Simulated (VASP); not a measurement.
# SnC2 (I4/mmm) in VASP: a series of runs

SnC2 is run at these levels: PBE; tasks: single point, relaxation of cell and atoms.

Everything below comes from runs of VASP 6.6.1. Logs are shortened: lines on timing, memory, paths and dates and some standing lists are left out, and cuts for length are marked.

**1. The cell of the first run**

It takes space group I4/mmm (No. 139, tetragonal). The conventional cell has a = 4.070 Å, b = 4.070 Å, c = 6.596 Å, α = 90.00°, β = 90.00°, γ = 90.00°. Within 3.5 Å of Sn (site symmetry 4/mmm) lie 10 C at 2.66 to 2.95 Å. C (site symmetry 4mm) has 1 C at 1.27 Å within 1.7 Å.

**2. Single point, PBE**

Contents of INCAR:

```
PREC = Accurate ; ENCUT = 520
EDIFF = 1E-6 ; ISMEAR = 0
SIGMA = 0.01 ; LREAL = F
LASPH = T ; NELM = 60
ALGO = Normal ; ISIF = 2
LWAVE = F ; LCHARG = T
GGA = PE ; LELF = T
LVHAR = T ; NBANDS = 18
```

Contents of KPOINTS:

```
regular mesh
0
Gamma
  10 10 10
```

Contents of POSCAR:

```
SnC2
1.0
   -2.0350734384      2.0350734384      3.2980090786
    2.0350734384     -2.0350734384      3.2980090786
    2.0350734384      2.0350734384     -3.2980090786
Sn C
1 2
Direct
    0.0000000000      0.0000000000      0.0000000000
    0.5962717205      0.5962717205      0.0000000000
    0.4037282795      0.4037282795      0.0000000000
```

Potentials or basis: VASP PAW PBE potentials, release 64 (Sn_d, C).

The run is started by

```sh
cat potpaw_PBE.64/Sn_d/POTCAR potpaw_PBE.64/C/POTCAR > POTCAR
mpirun -np 1 vasp_std > vasp.out
```

OUTCAR:

```text
PREC = Accurate
   ENCUT = 520
   EDIFF = 1E-6
   ISMEAR = 0
   LREAL = F
   LASPH = T
   NELM = 60
   ISIF = 2
   GGA = PE

 ion  position               nearest neighbor table
   1  0.000  0.000  0.000-   2 2.66   3 2.66
   2  0.596  0.596  0.000-   3 1.27   1 2.66
   3  0.404  0.404  0.000-   2 1.27   1 2.66

  LATTYP: Found a body centered tetragonal cell.
 ALAT       =     4.0701468768
 C/A-ratio  =     1.6205847987

  Lattice vectors:

 A1 = (  -2.0350734384,   2.0350734384,   3.2980090786)
 A2 = (   2.0350734384,  -2.0350734384,   3.2980090786)
 A3 = (   2.0350734384,   2.0350734384,  -3.2980090786)

Analysis of symmetry for initial positions (statically):
=====================================================================
 Subroutine PRICEL returns:
 Original cell was already a primitive cell.

 Routine SETGRP: Setting up the symmetry group for a
 body centered tetragonal supercell.

 Subroutine GETGRP returns: Found 16 space group operations
 (whereof 16 operations were pure point group operations)
 out of a pool of 16 trial point group operations.

The static configuration has the point symmetry D_4h.

Analysis of symmetry for dynamics (positions and initial velocities):
=====================================================================
 Subroutine PRICEL returns:
 Original cell was already a primitive cell.

 Routine SETGRP: Setting up the symmetry group for a
 body centered tetragonal supercell.

 Subroutine GETGRP returns: Found 16 space group operations
 (whereof 16 operations were pure point group operations)
 out of a pool of 16 trial point group operations.

The dynamic configuration has the point symmetry D_4h.

 Subroutine INISYM returns: Found 16 space group operations
 (whereof 16 operations are pure point group operations),
 and found     1 'primitive' translations

----------------------------------------------------------------------------------------

                                     Primitive cell

  volume of cell :      54.6351

  direct lattice vectors                    reciprocal lattice vectors
    -2.035073438  2.035073438  3.298009079     0.000000000  0.245691379  0.151606617
     2.035073438 -2.035073438  3.298009079     0.245691379  0.000000000  0.151606617
     2.035073438  2.035073438 -3.298009079     0.245691379  0.245691379  0.000000000

  length of vectors
     4.377203637  4.377203637  4.377203637     0.288701957  0.288701957  0.347460081

  position of ions in fractional coordinates (direct lattice)
     0.000000000  0.000000000  0.000000000
     0.596271720  0.596271720  0.000000000
     0.403728280  0.403728280  0.000000000

  ion indices of the primitive-cell ions
   primitive index   ion index
                 1           1
                 2           2
                 3           3

----------------------------------------------------------------------------------------

 KPOINTS: regular mesh

Automatic generation of k-mesh.
 Grid dimensions read from file:
 generate k-points for:   10   10   10

 Generating k-lattice:

  Cartesian coordinates                     Fractional coordinates (reciprocal lattice)
     0.000000000  0.024569138  0.015160662     0.100000000  0.000000000  0.000000000
     0.024569138  0.000000000  0.015160662     0.000000000  0.100000000  0.000000000
     0.024569138  0.024569138  0.000000000     0.000000000  0.000000000  0.100000000

  Length of vectors
     0.028870196  0.028870196  0.034746008

  Shift w.r.t. Gamma in fractional coordinates (k-lattice)
     0.000000000  0.000000000  0.000000000

 Subroutine IBZKPT returns following result:
 ===========================================

 Found    102 irreducible k-points:

 Following reciprocal coordinates:
            Coordinates               Weight
  0.000000  0.000000  0.000000      1.000000
  0.100000 -0.000000  0.000000      8.000000
  0.200000 -0.000000  0.000000      8.000000
  0.300000 -0.000000  0.000000      8.000000
  0.400000 -0.000000  0.000000      8.000000
  0.500000 -0.000000  0.000000      4.000000
[... 16 lines left out ...]
  0.300000  0.300000  0.000000      8.000000
  0.400000  0.300000  0.000000     16.000000
 [... further k-points ...]
   k-points           NKPTS =    102   k-points in BZ     NKDIM =    102   number of bands    NBANDS=     18
   number of dos      NEDOS =    301   number of ions     NIONS =      3
   total plane-waves  NPLWV =  46656
   dimension x,y,z NGX =    36 NGY =   36 NGZ =   36
   dimension x,y,z NGXF=    72 NGYF=   72 NGZF=   72
   ions per type =               1   2
   NGX,Y,Z   is equivalent  to a cutoff of  13.67, 13.67, 13.67 a.u.
   NGXF,Y,Z  is equivalent  to a cutoff of  27.35, 27.35, 27.35 a.u.
 SYSTEM =  unknown system
   PREC   = accura    normal or accurate (medium, high low for compatibility)
   ISTART =      0    job   : 0-new  1-cont  2-samecut
   ICHARG =      2    charge: 1-file 2-atom 10-const
   ISPIN  =      1    spin polarized calculation?
   LNONCOLLINEAR =      F non collinear calculations
   LSORBIT =      F    spin-orbit coupling
   LASPH  =      T    aspherical Exc in radial PAW
   ENCUT  =  520.0 eV  38.22 Ry    6.18 a.u.   8.14  8.14  8.14*2*pi/ulx,y,z
   NELM   =     60;   NELMIN=  2; NELMDL= -5     # of ELM steps
   EDIFF  = 0.1E-05   stopping-criterion for ELM
   LREAL  =      F    real-space projection
   EDIFFG = 0.1E-04   stopping-criterion for IOM
   NSW    =      0    number of steps for IOM
   IBRION =     -1    ionic relax: 0-MD 1-quasi-New 2-CG
   NFREE  =      0    steps in history (QN), initial steepest desc. (CG)
   ISIF   =      2    stress and relaxation
   ISYM   =      2    0-nonsym 1-usesym 2-fastsym
   POTIM  = 0.5000    time-step for ionic-motion
   TEBEG  =    0.0;   TEEND  =   0.0 temperature during run
   PSTRESS=    0.0 pullay stress
   NELECT =      22.0000    total number of electrons
   NUPDOWN=      -1.0000    fix difference up-down
   EMIN   =  10.00;   EMAX   =-10.00  energy-range for DOS
   EFERMI =   0.00;   METHOD = LEGACY
   ISMEAR =     0;   SIGMA  =   0.01  broadening in eV -4-tet -1-fermi 0-gaus
   EFERMI_NEDOS =   21; number of points for ismear=-14 and -15
   IALGO  =     38    algorithm
   IMIX   =      4    mixing-type and parameters
     AMIX     =   0.40;   BMIX     =  1.00
     AMIX_MAG =   1.60;   BMIX_MAG =  1.00
  volume/ion in A,a.u.               =      18.21       122.90
  Fermi-wavevector in a.u.,A,eV,Ry     =   1.208904  2.284497 19.884211  1.461448
  Thomas-Fermi vector in A             =   2.344497
   LORBIT       =      0    0 simple, 1 ext, 2 COOP (PROOUT), +10 PAW based schemes
   GGA     = PE    functional components
   LHFCALC =     F    Hartree Fock is set to
   AEXX    =    0.0000 exact exchange contribution
   IVDW    =     0    specifies the selected vdW correction
   LEPSILON=     F    determine dielectric tensor
   LRPA    =     F    only Hartree local field effects (RPA)
 non-spin polarized calculation
 Gauss-broadening in eV      SIGMA  =   0.01
  energy-cutoff  :      520.00
  volume of cell :       54.64
 maximum number of plane-waves:      1494
 NGX is ok and might be reduce to    36
   NGX = 17   NGY = 17   NGZ = 17

 number of electron      21.9999998 magnetization

 Free energy of the ion-electron system (eV)
  ---------------------------------------------------
  ext. energy  EPLUGINS =         0.00000000
  ---------------------------------------------------
  free energy    TOTEN  =       -18.19754090 eV

  energy without entropy =      -18.19754090  energy(sigma->0) =      -18.19754090

 E-fermi :   4.7610     XC(G=0):  -9.5007

 val. band max:        4.6896915094   @ k =  -0.1000   0.1000   0.1000
 cond. band min:       5.6320356150   @ k =   0.5000  -0.0000   0.0000
 fundamental gap:      0.9423441056
 Fermi energy:         4.7610384304

 k-point     1 :       0.0000    0.0000    0.0000
  band No.  band energies     occupation
      1     -16.9037      2.00000
      2     -16.8755      2.00000
      3     -16.8309      2.00000
      4     -16.8309      2.00000
      5     -16.8046      2.00000
      6     -10.0528      2.00000
[... 10 lines left out ...]
     17      11.6516      0.00000
     18      13.4788      0.00000

 k-point     2 :       0.1000   -0.0000    0.0000
  band No.  band energies     occupation
      1     -16.9024      2.00000
      2     -16.8763      2.00000
      3     -16.8309      2.00000
      4     -16.8302      2.00000
      5     -16.8042      2.00000
      6     -10.0153      2.00000
[... 10 lines left out ...]
     17      11.8635      0.00000
     18      13.9444      0.00000

 k-point     3 :       0.2000   -0.0000    0.0000
  band No.  band energies     occupation
      1     -16.8991      2.00000
      2     -16.8783      2.00000
      3     -16.8311      2.00000
      4     -16.8285      2.00000
      5     -16.8030      2.00000
      6      -9.9136      2.00000
[... 10 lines left out ...]
     17      12.2988      0.00000
     18      14.9515      0.00000

 k-point     4 :       0.3000   -0.0000    0.0000
  band No.  band energies     occupation
      1     -16.8952      2.00000
      2     -16.8808      2.00000
      3     -16.8316      2.00000
      4     -16.8262      2.00000
      5     -16.8012      2.00000
      6      -9.7803      2.00000
[... 375 lines left out ...]
      4     -16.8277      2.00000
      5     -16.8002      2.00000
      6      -9.8491      2.00000
[... 10 lines left out ...]
     17      14.2686      0.00000
     18      14.9269      0.00000

 k-point    23 :       0.3000    0.3000    0.0000
  band No.  band energies     occupation
      1     -16.8906      2.00000
      2     -16.8851      2.00000
      3     -16.8299      2.00000
      4     -16.8259      2.00000
      5     -16.7994      2.00000
      6      -9.5417      2.00000
[... 10 lines left out ...]
     17      14.6807      0.00000
     18      14.8722      0.00000

 k-point    24 :       0.4000    0.3000    0.0000
  band No.  band energies     occupation
      1     -16.8948      2.00000
      2     -16.8812      2.00000
      3     -16.8326      2.00000
      4     -16.8243      2.00000
      5     -16.7974      2.00000
      6      -9.4904      2.00000
[... 10 lines left out ...]
     17      15.0562      0.00000
     18      15.8010      0.00000

 [... further k-points ...]
[... 5 lines left out ...]
  --------------------------------------------------------------------------------------
  -------------------------------------------------------------------------------------
  Total       -0.0135054     -0.0135054      0.1311608      0.0000000     -0.0000000      0.0000000
  in kB       -0.3960466     -0.3960466      3.8462962      0.0000000     -0.0000000      0.0000000
  external PRESSURE =       1.0180677 kB  Pullay stress =       0.0000000 kB

 VOLUME and BASIS-vectors are now :
 -----------------------------------------------------------------------------
  energy-cutoff  :      520.00
  volume of cell :       54.64
      direct lattice vectors                 reciprocal lattice vectors
    -2.035073438  2.035073438  3.298009079     0.000000000  0.245691379  0.151606617
     2.035073438 -2.035073438  3.298009079     0.245691379  0.000000000  0.151606617
     2.035073438  2.035073438 -3.298009079     0.245691379  0.245691379  0.000000000

 POSITION                                       TOTAL-FORCE (eV/Angst)
 -----------------------------------------------------------------------------------
      0.00000      0.00000      0.00000        -0.000000     -0.000000     -0.000000
      0.00000      0.00000      3.93302         0.000000      0.000000      0.109592
      0.00000      0.00000      2.66300        -0.000000     -0.000000     -0.109592
 -----------------------------------------------------------------------------------
    total drift:                               -0.000000      0.000000     -0.000000

  FREE ENERGIE OF THE ION-ELECTRON SYSTEM (eV)
  ---------------------------------------------------
  free  energy   TOTEN  =       -18.1975408998 eV

  energy  without entropy=      -18.1975408998  energy(sigma->0) =      -18.19754090
```

Run time: 59 s. Hardware: 1 thread of Intel Xeon 6975P-C (Granite Rapids), shared host; peak memory 0.25 GiB.

Results:

```
Free energy            : -18.1975 eV
Pressure               : 0.1 GPa
Largest force          : 0.110 eV/Å
Band gap on the k mesh : 0.94 eV, indirect (least direct gap 1.70 eV)
```

Forces on the atoms (eV/Å):
```
Sn   0.000  0.000  0.000
C    0.000  0.000  0.110
C    0.000  0.000 -0.110
```

Caveat: spin-orbit coupling is left out, which moves the levels of the heavy elements.

**3. Relaxation of cell and atoms, PBE**

Contents of INCAR:

```
ALGO = Normal
EDIFF = 1E-6
EDIFFG = -0.001
ENCUT = 600
GGA = PE
IBRION = 2
ISIF = 3
ISMEAR = 0
LASPH = T
LCHARG = F
LREAL = F
LWAVE = F
NELM = 60
NSW = 80
PREC = Accurate
SIGMA = 0.01
```

Contents of KPOINTS:

```
k-points
0
Gamma
  10 10 10
```

Contents of POSCAR:

```
SnC2
1.0
   -2.0349669140      2.0349669140      3.2982960436
    2.0349669140     -2.0349669140      3.2982960436
    2.0349669140      2.0349669140     -3.2982960436
Sn C
1 2
Direct
    0.0000000000      0.0000000000      0.0000000000
    0.5962663696      0.5962663696      0.0000000000
    0.4037336304      0.4037336304      0.0000000000
```

Potentials or basis: VASP PAW PBE potentials, release 64 (Sn_d, C).

The run is started by

```sh
cat potpaw_PBE.64/Sn_d/POTCAR potpaw_PBE.64/C/POTCAR > POTCAR
mpirun -np 1 vasp_std > vasp.out
```

OUTCAR:

```text
EDIFF = 1E-6
   EDIFFG = -0.001
   ENCUT = 600
   GGA = PE
   IBRION = 2
   ISIF = 3
   ISMEAR = 0
   LASPH = T
   LREAL = F
   NELM = 60
   NSW = 80
   PREC = Accurate

 ion  position               nearest neighbor table
   1  0.000  0.000  0.000-   2 2.66   3 2.66
   2  0.596  0.596  0.000-   3 1.27   1 2.66
   3  0.404  0.404  0.000-   2 1.27   1 2.66

  LATTYP: Found a body centered tetragonal cell.
 ALAT       =     4.0699338280
 C/A-ratio  =     1.6208106485

  Lattice vectors:

 A1 = (  -2.0349669140,   2.0349669140,   3.2982960436)
 A2 = (   2.0349669140,  -2.0349669140,   3.2982960436)
 A3 = (   2.0349669140,   2.0349669140,  -3.2982960436)

Analysis of symmetry for initial positions (statically):
=====================================================================
 Subroutine PRICEL returns:
 Original cell was already a primitive cell.

[... 375 lines left out ...]

 k-point     1 :       0.0000    0.0000    0.0000
  band No.  band energies     occupation
      1     -16.8879      2.00000
      2     -16.8597      2.00000
      3     -16.8154      2.00000
      4     -16.8154      2.00000
      5     -16.7893      2.00000
      6     -10.0416      2.00000
      7      -2.5502      2.00000
      8       0.1513      2.00000
      9       1.5482      2.00000
     10       1.5482      2.00000
     11       4.4758      2.00000
     12       7.5490      0.00000
     13       7.5490      0.00000
     14       7.7243      0.00000
[... 401 lines left out ...]
      2     -16.8653      2.00000
      3     -16.8172      2.00000
      4     -16.8087      2.00000
      5     -16.7820      2.00000
      6      -9.4754      2.00000
      7      -2.7141      2.00000
      8      -0.4039      2.00000
      9       0.0487      2.00000
     10       1.2273      2.00000
     11       3.0495      2.00000
     12       6.6634      0.00000
     13       7.6493      0.00000
     14       7.9820      0.00000
     15       9.5645      0.00000

 [... further k-points ...]
[... 5 lines left out ...]
  --------------------------------------------------------------------------------------
  -------------------------------------------------------------------------------------
  Total       -0.0003836     -0.0003836     -0.0010188      0.0000000      0.0000000     -0.0000000
  in kB       -0.0112619     -0.0112619     -0.0299144      0.0000000      0.0000000     -0.0000000
  external PRESSURE =      -0.0174794 kB  Pullay stress =       0.0000000 kB
[... 18 lines left out ...]
  FREE ENERGIE OF THE ION-ELECTRON SYSTEM (eV)
  ---------------------------------------------------
  free  energy   TOTEN  =       -18.1995268670 eV

  energy  without entropy=      -18.1995268670  energy(sigma->0) =      -18.19952687

 reached required accuracy - stopping structural energy minimisation
```

CONTCAR:

```text
SnC2
   1.00000000000000
    -2.0340129152197970    2.0340129152197970    3.2972948353598941
     2.0340129152197970   -2.0340129152197970    3.2972948353598941
     2.0340129152197970    2.0340129152197970   -3.2972948353598941
  Sn              C
     1     2
Direct
     0.0000000000000000    0.0000000000000000    0.0000000000000000
     0.5963987753876301    0.5963987753876301    0.0000000000000000
     0.4036012246123701    0.4036012246123701    0.0000000000000000

  0.00000000E+00  0.00000000E+00  0.00000000E+00
  0.00000000E+00  0.00000000E+00  0.00000000E+00
  0.00000000E+00  0.00000000E+00  0.00000000E+00
```

Run time: 4.2 min. Hardware: 1 thread of Intel Xeon 6975P-C (Granite Rapids), shared host; peak memory 0.28 GiB.

Results:

- Free energy: -18.1995 eV
- Relaxed volume: 18.19 Å³/atom
- Relaxed cell: a = 4.376 Å, b = 4.376 Å, c = 4.376 Å, α = 124.60°, β = 124.60°, γ = 82.20°
- Space group after relaxing (to 0.05 Å): I4/mmm (No. 139)
- Energy gained by relaxing: 0.0 meV/atom
- Ionic steps: 24
- Pressure after relaxing: 0.0 GPa
- Band gap on the k mesh: 0.94 eV, indirect (least direct gap 1.69 eV)

Final structure:
```
Sn C
1.0
    -2.03401    2.03401    3.29729
     2.03401   -2.03401    3.29729
     2.03401    2.03401   -3.29729
Sn C
1 2
Direct
  0.00000 0.00000 0.00000
  0.59640 0.59640 0.00000
  0.40360 0.40360 0.00000
```

Levels at points of the mesh, in eV from the valence-band top:
```csv
k point,band 8,band 9,band 10,band 11,band 12,band 13,band 14,band 15
"(0.00, 0.00, 0.00)",-4.55,-3.16,-3.16,-0.23,2.84,2.84,3.02,4.49
"(0.50, 0.00, 0.00)",-4.22,-3.92,-3.02,-0.78,0.94,2.02,2.68,4.95
"(0.50, 0.50, 0.00)",-5.62,-5.51,-4.21,-0.90,1.09,3.96,4.16,4.17
"(0.50, 0.50, 0.50)",-5.95,-4.04,-4.04,-1.45,4.55,4.76,4.88,4.88
```

Caveat: spin-orbit coupling is left out, which moves the levels of the heavy elements. A k mesh can miss the band edges.
